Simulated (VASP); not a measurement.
Runs of VASP 6.6.1 on Ir. The structure is that of space group Fm-3m (No. 225), or close to it. The cells are those of the table. 

| level | cell | k mesh | cutoff (eV) | smearing | gap on the mesh (eV) | pressure (GPa) |
| --- | --- | --- | --- | --- | --- | --- |
| PBE | a = 2.761 Å, angles 60.0°, 1 atom | 18 × 18 × 18 | 500 | gaussian 0.1 eV | none | -8.3 |
| PBE | a = 2.737 Å, angles 60.0°, 1 atom | 26 × 26 × 26 | 520 | gaussian 0.15 eV | none | 0.5 |
| PBE | a = 2.737 Å, angles 60.0°, 1 atom | 30 × 30 × 30 | 520 | gaussian 0.15 eV | none | 0.5 |
| r2SCAN | a = 2.821 Å, angles 60.0°, 1 atom | 18 × 18 × 18 | 550 | gaussian 0.1 eV | none | (a) |
| PBE | a = 2.724 Å, angles 60.0°, 1 atom | 18 × 18 × 18 | 500 | gaussian 0.1 eV | none | 5.7 |

Alike in all rows: task single point; potentials or basis VASP PAW PBE potentials, release 64 (Ir); no spin polarisation.

Estimate the missing entries.

(a) -30.2.

Caveats: spin-orbit coupling is left out, which moves the levels of the heavy elements; the cell stands under tension (at least some runs); the PAW data sets were made with another functional, which shifts forces and pressure a little (at least some runs); the cell stands under pressure (at least some runs).

A k mesh can miss the band edges, and the runs leave out spin-orbit coupling on Ir.

A gap of «none» marks levels without a gap at the run's occupations.

Wall time of the runs: PBE single point (4 runs), 30 s to 2.6 min each; r2SCAN single point, 90 s. They ran on one MPI rank of Intel Xeon Platinum 8259CL (Skylake/Cascade Lake) or virtual AMD Turin. Launch command: `mpirun -np 1 vasp_std > vasp.out`. Each time covers all that its run computed. The hosts were shared, so the times are rough.
